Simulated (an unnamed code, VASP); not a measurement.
# One calculation of TaN, two programs

INCAR

```
  ALGO = Normal
  EDIFF = 1E-7
  ENCUT = 520
  GGA = PE
  ISIF = 2
  ISMEAR = -1
  LASPH = True
  LCHARG = False
  LREAL = False
  LWAVE = False
  NBANDS = 33
  NELM = 100
  PREC = Accurate
  SIGMA = 0.03
```

Contents of KPOINTS:

```
k-points
0
Gamma
  5 5 8
```

The input POSCAR:

```
TaN
1.0
    5.1676579916      0.0000000000      0.0000000000
   -2.5838289958      4.4753230988      0.0000000000
    0.0000000000      0.0000000000      2.8982741748
Ta N
3 3
Direct
    0.0000000000      0.0000000000      0.0000000000
    0.3333333333      0.6666666667      0.5000000000
    0.6666666667      0.3333333333      0.5000000000
    0.5000000000      0.0000000000      0.0000000000
    0.5000000000      0.5000000000      0.0000000000
    0.0000000000      0.5000000000      0.0000000000
```

Input for the unnamed code:

```yaml
crystal:
  lattice:
    - [5.1676579916, 0.0, 0.0]
    - [-2.5838289958, 4.4753230988, 0.0]
    - [0.0, 0.0, 2.8982741748]
  atoms:
    - { symbol: Ta, position: [0.0, 0.0, 0.0] }
    - { symbol: Ta, position: [0.3333333333, 0.6666666667, 0.5] }
    - { symbol: Ta, position: [0.6666666667, 0.3333333333, 0.5] }
    - { symbol: "N", position: [0.5, 0.0, 0.0] }
    - { symbol: "N", position: [0.5, 0.5, 0.0] }
    - { symbol: "N", position: [0.0, 0.5, 0.0] }
kpoints:
  mp_grid: { grid: [5, 5, 8] }
  band_path:
    path:
      - [0.0, 0.0, 0.0]
      - [0.5, 0.0, 0.0]
      - [0.3333333333, 0.3333333333, 0.0]
      - [0.0, 0.0, 0.0]
      - [0.0, 0.0, 0.5]
      - [0.5, 0.0, 0.5]
      - [0.3333333333, 0.3333333333, 0.5]
      - [0.0, 0.0, 0.5]
      - [0.5, 0.0, 0.5]
    npoints: 5
scf:
  occupations: { method: fermi_dirac, width: 0.03 }
hamiltonian:
  xc: pbe
  pseudopotentials: { kind: all_electron, lapw: { basis_error: 0.0005 } }
output:
  forces: true
  stress: true
  eigenvalues: true
```

Change from the starting cell: volume scaled by 0.99.

Alike in both runs: task single point; functional PBE; k mesh 5 × 5 × 8; occupations fermi-dirac, width 0.03 eV; no spin polarisation.

|  | VASP | unnamed code |
| --- | --- | --- |
| version | VASP 6.6.1 | unnamed code |
| potentials or method | VASP PAW PBE potentials, release 64 (Ta_pv, N), cutoff 520 eV | all-electron LAPW, scalar-relativistic |

The unnamed code gave:

```
pressure (GPa)                                                : 13.9
traceless stress, the component that is largest in VASP (GPa) : 1.46
```

**Question.** Which values does VASP return?

**Answer.** Pressure (GPa): 14.8; traceless stress, the component that is largest in VASP (GPa): 1.72.

The unnamed code ran all-electron here, and VASP with PAW potentials.

Spin-orbit coupling is off throughout.

Run times:

|  | unnamed code | VASP |
| --- | --- | --- |
| wall time | 92 s | not given |
| run on | 2 threads | 1 core |
| processor | Arm Neoverse V2 | Intel Xeon Platinum 8259CL (Skylake/Cascade Lake) |
| launch command | `dft run input.yaml --threads 2 --pin off --max-ram 6144MiB --backend cpu --events-out ev --progress --plain --runs-dir out` | `mpirun -np 1 vasp_std > vasp.out` |

Each time is that of a single run on a host shared with other jobs, which can slow it. A run may also have computed things that aren't shown. The unnamed code was a development build. These times show the scale of the cost.
